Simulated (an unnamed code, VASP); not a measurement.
SbBr2: VASP beside the unnamed code

The input INCAR:

```
SYSTEM = SbBr2
PREC     = Accurate       ! precision mode
ENCUT    = 600            ! plane-wave cutoff, eV
EDIFF    = 1E-7           ! SCF threshold, eV
ISMEAR   = 0              ! smearing method
SIGMA    = 0.1            ! smearing width, eV
LREAL    = .False.        ! projectors in reciprocal space
LASPH    = .True.         ! aspherical terms in the spheres
NELM     = 60             ! most SCF steps
ALGO     = Normal         ! electronic algorithm
ISIF     = 3              ! what is computed and relaxed
LWAVE    = .False.        ! write WAVECAR
LCHARG   = .False.        ! write CHGCAR
GGA      = PE             ! functional
IBRION   = 2              ! ionic algorithm
NSW      = 90             ! ionic steps
EDIFFG   = -0.04          ! ionic threshold
```

KPOINTS

```
regular mesh
0
Gamma
  4 4 4
  0 0 0
```

File POSCAR:

```
SbBr2
1.0
    5.8180578035      0.0000000000      0.0000000000
    0.0000000000      5.8180578035      0.0000000000
    0.0000000000      0.0000000000      5.8180578035
Sb Br
2 4
Direct
    0.0000000000      0.0000000000      0.0000000000
    0.5000000000      0.5000000000      0.5000000000
    0.2500000000      0.2500000000      0.2500000000
    0.2500000000      0.7500000000      0.7500000000
    0.7500000000      0.7500000000      0.2500000000
    0.7500000000      0.2500000000      0.7500000000
```

Input for the unnamed code:

```yaml
crystal:
  lattice:
    - [5.8180578035, 0.0, 0.0]
    - [0.0, 5.8180578035, 0.0]
    - [0.0, 0.0, 5.8180578035]
  atoms:
    - { symbol: Sb, position: [0.0, 0.0, 0.0] }
    - { symbol: Sb, position: [0.5, 0.5, 0.5] }
    - { symbol: Br, position: [0.25, 0.25, 0.25] }
    - { symbol: Br, position: [0.25, 0.75, 0.75] }
    - { symbol: Br, position: [0.75, 0.75, 0.25] }
    - { symbol: Br, position: [0.75, 0.25, 0.75] }
basis:
  ecutwfc: 420
kpoints:
  mp_grid: { grid: [4, 4, 4] }
hamiltonian:
  xc: pbe
scf:
  occupations: { method: gaussian, width: 0.1 }
  lower_state_search: "off"
output:
  forces: true
  stress: true
  eigenvalues: true
relax:
  adjacent_minimum: "off"
  f_tol: 0.04
  max_steps: 70
  cell: { stress_tol: 0.4 }
```

Alike in both runs: task relaxation of cell and atoms; functional PBE; k mesh 4 × 4 × 4; occupations gaussian, width 0.1 eV; no spin polarisation.

|  | VASP | unnamed code |
| --- | --- | --- |
| version | VASP 6.6.1 | unnamed code |
| potentials or method | VASP PAW PBE potentials, release 64 (Sb, Br) | scalar-relativistic, plane waves, PAW |
| plane-wave cutoff (eV) | 600 | 420 |
| valence electrons in the cell | 38 | 58 |

The unnamed code gave:

```
gap on the k mesh at the Fermi level, each at its own relaxed structure (eV)  : none
relaxed volume (Å³/atom)                                                      : 44.77
relaxed length of the cell vector where the two differ most in proportion (Å) : 6.452
```

**Question.** Which values does VASP return?

**Answer.** gap on the k mesh at the Fermi level, each at its own relaxed structure (eV): none; relaxed volume (Å³/atom): 44.76; relaxed length of the cell vector where the two differ most in proportion (Å): 6.452.

A gap of «none» marks a metal or a gap that the smearing closes. VASP's potentials hold 38 valence electrons a cell and the unnamed code's 58, so a difference there can come from the potentials and not from the codes.

Neither program's run includes spin-orbit coupling. Noted on VASP's run: the volume moved by over 15 %.

Time and hardware:

|  | VASP | unnamed code |
| --- | --- | --- |
| wall time | not given | 22 s |
| run on | 1 core | 1 thread |
| processor | Intel Xeon Platinum 8488C (Sapphire Rapids) | Intel Xeon 6975P-C (Granite Rapids) |
| launch command | `mpirun -np 1 vasp_std > vasp.out` | `dft run input.yaml --threads 1 --pin off --max-ram 2560MiB --backend cpu --events-out ev --progress --plain --runs-dir out` |

Each time is that of a single run on a shared host, so it is rough. The unnamed code's time covers its whole relaxation, of 7 steps. The unnamed code was a development build.
